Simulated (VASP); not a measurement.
A run of VASP 6.6.1 is set up as follows.

The input INCAR:

```
  ALGO = Normal
  EDIFF = 1E-6
  ENCUT = 750
  GGA = PE
  GGA_COMPAT = F
  ISIF = 2
  ISMEAR = 0
  LASPH = T
  LCHARG = T
  LELF = T
  LREAL = F
  LVHAR = T
  LWAVE = F
  NBANDS = 9
  NELM = 120
  PREC = Accurate
  SIGMA = 0.02
```

KPOINTS

```
k-points
0
Gamma
  10 10 10
```

Contents of POSCAR:

```
LiH
1.0
    2.7636204458      0.0000000000      0.0000000000
    0.0000000000      2.7636204458      0.0000000000
    0.0000000000      0.0000000000      2.7636204458
Li H
1 1
Direct
    0.0000000000      0.0000000000      0.0000000000
    0.5000000000      0.5000000000      0.5000000000
```

Potentials or basis: VASP PAW PBE potentials, release 64 (Li_sv, H).

Run with:

```console
$ cat potpaw_PBE.64/Li_sv/POTCAR potpaw_PBE.64/H/POTCAR > POTCAR
$ mpirun -np 1 vasp_std > vasp.out
```

What does it give for the band gap on the k mesh?

0.82 eV (least direct gap 3.98 eV).

What does it give for the pressure?

-6.5 GPa.

Caveat: the cell differs from its parent crystal (Cs replaced by Li, lengths x 0.747, strained); the cell stands under tension. A k mesh can miss the band edges.

Timing: the PBE single point behind this (2 atoms in its input) needed 17 s (wall time) on one MPI rank of Intel Xeon Platinum 8259CL (Skylake/Cascade Lake). The host was shared, so the time is rough.
